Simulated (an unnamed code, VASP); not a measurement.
**B2PbO4: VASP beside the unnamed code**

The input POSCAR:

```
B2PbO4
1.0
   -7.8556560000      0.0000000000      0.0000000000
    0.0000000000      0.0000000000      4.7821020000
    0.0000000000      4.3167170000      2.3910510000
Pb B O
2 4 8
Direct
    0.7500000000      0.9697000000      0.0564000000
    0.2500000000      0.0261000000      0.9436000000
    0.9476000000      0.2871000000      0.3452000000
    0.0524000000      0.6323000000      0.6548000000
    0.5524000000      0.2871000000      0.3452000000
    0.4476000000      0.6323000000      0.6548000000
    0.9405000000      0.6310000000      0.3652000000
    0.0595000000      0.9962000000      0.6348000000
    0.5595000000      0.6310000000      0.3652000000
    0.4405000000      0.9962000000      0.6348000000
    0.0000000000      0.3257000000      0.0000000000
    0.5000000000      0.3257000000      0.0000000000
    0.7500000000      0.1309000000      0.3812000000
    0.2500000000      0.5121000000      0.6188000000
```

File INCAR.step1:

```
SYSTEM = B2PbO4
ALGO = Normal
EDIFF = 1E-4
ENCUT = 520
GGA = PE
ISMEAR = 0
LASPH = .TRUE.
LCHARG = .FALSE.
LREAL = .FALSE.
LWAVE = .TRUE.
NBANDS = 57
NELM = 60
PREC = Accurate
SIGMA = 0.0898
```

The input INCAR.step2:

```
SYSTEM = B2PbO4
ALGO = Normal
EDIFF = 1E-6
ENCUT = 520
ISIF = 2
ISMEAR = 0
ISTART = 1
LASPH = .TRUE.
LCHARG = .FALSE.
LMIXTAU = .TRUE.
LREAL = .FALSE.
LWAVE = .FALSE.
METAGGA = R2SCAN
NBANDS = 57
NELM = 60
PREC = Accurate
SIGMA = 0.0898
```

Contents of KPOINTS:

```
k-points
0
G
  4 6 6
  0 0 0
```

Input for the unnamed code:

```yaml
crystal:
  lattice:
    - [-7.855656, 0.0, 0.0]
    - [0.0, 0.0, 4.782102]
    - [0.0, 4.316717, 2.391051]
  atoms:
    - { symbol: Pb, position: [0.75, 0.9697, 0.0564] }
    - { symbol: Pb, position: [0.25, 0.0261, 0.9436] }
    - { symbol: B, position: [0.9476, 0.2871, 0.3452] }
    - { symbol: B, position: [0.0524, 0.6323, 0.6548] }
    - { symbol: B, position: [0.5524, 0.2871, 0.3452] }
    - { symbol: B, position: [0.4476, 0.6323, 0.6548] }
    - { symbol: O, position: [0.9405, 0.631, 0.3652] }
    - { symbol: O, position: [0.0595, 0.9962, 0.6348] }
    - { symbol: O, position: [0.5595, 0.631, 0.3652] }
    - { symbol: O, position: [0.4405, 0.9962, 0.6348] }
    - { symbol: O, position: [0.0, 0.3257, 0.0] }
    - { symbol: O, position: [0.5, 0.3257, 0.0] }
    - { symbol: O, position: [0.75, 0.1309, 0.3812] }
    - { symbol: O, position: [0.25, 0.5121, 0.6188] }
  symmetry: { tolerance: 0.0003 }
kpoints:
  mp_grid: { grid: [4, 6, 6], shift: [0, 0, 0] }
  band_path:
    path:
      - [0.0, 0.0, 0.0]
      - [0.0, 0.0, 0.5]
      - [0.0, 0.34659464, 0.67329732]
      - [0.0, 0.65340536, 0.32670268]
      - [0.0, 0.0, 0.0]
      - [-0.5, 0.0, 0.0]
      - [-0.5, 0.65340536, 0.32670268]
      - [-0.5, 0.34659464, 0.67329732]
      - [-0.5, 0.0, 0.5]
      - [0.0, 0.0, 0.5]
      - [0.0, 0.0, 0.0]
    npoints: 6
magnetization:
  spin_polarized: false
scf:
  occupations: { method: gaussian, width: 0.0898 }
  lower_state_search: "off"
  max_iter: 200
hamiltonian:
  pseudopotentials: { kind: paw }
  xc: r2scan
basis:
  ecutwfc: 500
  fft_grid_basis: typed
output:
  forces: true
  stress: true
  eigenvalues: true
  bader: true
  populations: true
  elf: true
  write_potential: true
  volumetric_format: npy
  dos:
    e_range: [-12, 8]
    de: 0.05
    projected: { site_lists: { B: [B], O: [O], Pb: [Pb] } }
checkpoint:
  read: saved_state
```

Alike in both runs: task single point; functional r2SCAN; k mesh 4 × 6 × 6; occupations gaussian, width 0.0898 eV; no spin polarisation.

|  | VASP | unnamed code |
| --- | --- | --- |
| version | VASP 6.6.1 | unnamed code |
| potentials or method | VASP PAW PBE potentials, release 64 (Pb_d, B, O) | PAW plane waves |
| plane-wave cutoff (eV) | 520 | 500 |
| valence electrons in the cell | 88 | 88 |

The unnamed code gave:

```
gap on the k mesh at the Fermi level (eV)                     : 4.31
pressure (GPa)                                                : -20.6
traceless stress, the component that is largest in VASP (GPa) : 7.49
rms of the force components (eV/Å)                            : 2.448
```

**Question.** What did VASP give for the same quantities?

**Answer.** gap on the k mesh at the Fermi level (eV): 4.30; pressure (GPa): -20.2; traceless stress, the component that is largest in VASP (GPa): 7.42; rms of the force components (eV/Å): 2.473.

VASP's potentials were made for PBE, not for r2SCAN. Atom by atom the forces differ by 0.035 eV/Å (rms over components). With one functional, cell and mesh, what is left measures potentials, basis and numerics.

Neither program's run includes spin-orbit coupling.
